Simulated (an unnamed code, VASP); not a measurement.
**PdPtSe2 in VASP and in the unnamed code**

```xyz
4
Lattice="3.8673 0.0000 0.0000 0.0000 3.8673 0.0000 0.0000 0.0000 5.1229" Properties=species:S:1:pos:R:3 pbc="T T T"
Pd    0.0000    0.0000    2.5615
Pt    1.9336    1.9336    2.5615
Se    0.0000    0.0000    0.0000
Se    1.9336    1.9336    0.0000
```

Alike in both runs: functional PBE; k mesh 4 × 4 × 2; occupations gaussian, width 0.15 eV; no spin polarisation.

The unnamed code relaxed the structure, and its values are those at the end. VASP's run is a single point on that final structure, the one shown.

|  | VASP | unnamed code |
| --- | --- | --- |
| version | VASP 6.6.1 | unnamed code |
| potentials or method | VASP PAW PBE potentials, release 64 (Pd, Pt, Se) | scalar-relativistic, plane waves, PAW |
| plane-wave cutoff (eV) | 500 | 420 |
| valence electrons in the cell | 32 | 68 |

|  | VASP | unnamed code | unnamed code less VASP |
| --- | --- | --- | --- |
| gap on the k mesh at the Fermi level (eV) | none | none | - |
| pressure (GPa) | -0.1 | -0.1 | +0.03 |

A gap of «none» marks a metal or a gap that the smearing closes. VASP's potentials hold 32 valence electrons a cell and the unnamed code's 68, so a difference there can come from the potentials and not from the codes.

The k mesh is coarse, so the values compare programs but aren't converged. Neither program's run includes spin-orbit coupling.

Time and hardware:

|  | VASP | unnamed code |
| --- | --- | --- |
| wall time | not given | 9.4 s |
| run on | 1 core | 1 thread |
| processor | Intel Xeon 8259CL | AMD EPYC 9R45 (Zen 5) |
| launch command | `mpirun -np 1 vasp_std > vasp.out` | `dft run input.yaml --threads 1 --pin off --max-ram 2560MiB --backend cpu --events-out ev --progress --plain --runs-dir out` |

Each time is that of a single run on a host shared with other jobs, which can slow it. The unnamed code's time covers its whole relaxation, of 7 steps. The unnamed code was a development build. These times show the scale of the cost.
